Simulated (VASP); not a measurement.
## Al2W3: relaxation of cell and atoms with PBE

Al2W3:

```
Al W
1.0
     3.34690    0.00000    0.00000
     0.00000    3.34690    0.00000
     0.00000    0.00000    6.84127
Al W
2 3
Direct
  0.50000 0.00000 0.26216
  0.00000 0.50000 0.73784
  0.00000 0.50000 0.36525
  0.50000 0.00000 0.63475
  0.50000 0.50000 0.00000
```

The cell was generated, and may not be a known phase.

```json
{
  "Program": "VASP 6.6.1",
  "Task": "relaxation of cell and atoms",
  "Functional": "PBE",
  "Potentials or basis": "VASP PAW PBE potentials, release 64 (Al, W_sv)",
  "Cutoff": "500 eV",
  "k mesh": "5 × 5 × 3",
  "Occupations": "gaussian, width 0.2 eV",
  "Spin": "no spin polarisation",
  "Dipole correction": "no",
  "Further INCAR settings": "ALGO = Normal; EDIFF = 1e-07; IBRION = 2; EDIFFG = -0.08; NSW = 36; ISIF = 3"
}
```

| Property | Result |
| --- | --- |
| Relaxed volume | 17.02 Å³/atom |
| Relaxed cell | a = 3.113 Å, b = 3.113 Å, c = 8.784 Å, α = 90.00°, β = 90.00°, γ = 90.00° |
| Space group after relaxing (to 0.1 Å) | P-4m2 (No. 115) |
| Energy gained by relaxing | 378.4 meV/atom |
| Ionic steps | 20 |
| Pressure after relaxing | 0.1 GPa |
| Largest force after relaxing | 0.077 eV/Å |
| Band gap on the k mesh | zero (bands 24 and 25 overlap by 0.60 eV) |

Forces in eV/Å, atoms in the order of the input:
```
Al   0.000  0.000  0.077
Al   0.000  0.000 -0.077
W    0.000  0.000 -0.045
W    0.000  0.000  0.045
W    0.000  0.000  0.000
```

The path:
```tsv
step	energy change (eV)	largest force (eV/Å)	pressure (GPa)	volume (Å³)
1	0.0000	1.4292	23.03	76.63
2	0.8777	1.0779	-23.39	103.75
3	-0.6418	1.1740	-2.45	86.17
4	-0.6440	1.1820	-1.38	85.64
5	-0.7846	0.8672	-0.83	85.35
6	-0.9252	0.4065	1.77	84.74
7	-0.9673	0.4950	1.67	84.82
8	-1.0643	0.8992	1.70	85.03
9	-1.0784	2.0968	3.32	85.35
10	-1.2653	1.7927	0.74	86.38
11	-1.4965	1.4136	-3.64	88.71
12	-1.5090	1.4401	-4.32	89.24
13	-1.6965	1.1797	-2.13	87.31
14	-1.8573	0.5797	2.82	84.02
15	-1.8600	0.3897	4.14	83.31
16	-1.8830	0.4848	-0.38	85.00
17	-1.8863	0.2637	0.75	84.55
18	-1.8905	0.1229	0.13	84.95
19	-1.8914	0.1169	-0.32	85.25
20	-1.8921	0.0768	0.06	85.11
```

Final structure:
```
CELL_PARAMETERS angstrom
3.11281 0.00000 0.00000
0.00000 3.11281 0.00000
0.00000 0.00000 8.78397
ATOMIC_POSITIONS crystal
Al 0.50000 0.00000 0.24167
Al 0.00000 0.50000 0.75833
W 0.00000 0.50000 0.41448
W 0.50000 0.00000 0.58552
W 0.50000 0.50000 0.00000
```

Levels at points of the mesh, in eV from the Fermi level:
```tsv
k point	band 20	band 21	band 22	band 23	band 24	band 25	band 26	band 27	band 28
(0.00, 0.00, 0.00)	-0.51	-0.50	-0.50	0.23	0.23	0.37	1.05	1.65	1.65
```

Run time: 5.4 min on 1 thread of Intel Xeon 8481C (shared host), peak memory 0.19 GiB.

Caveat: the k points lie up to 0.40 Å⁻¹ apart in the final cell, too coarse for converged energies and pressures of a metal; a cell axis changed by over 15 % at a fixed basis, so the end point is rough; spin-orbit coupling is left out, which moves the levels of the heavy elements; the relaxation stopped at a loose force limit of 0.08 eV/Å, so its end isn't a converged minimum.
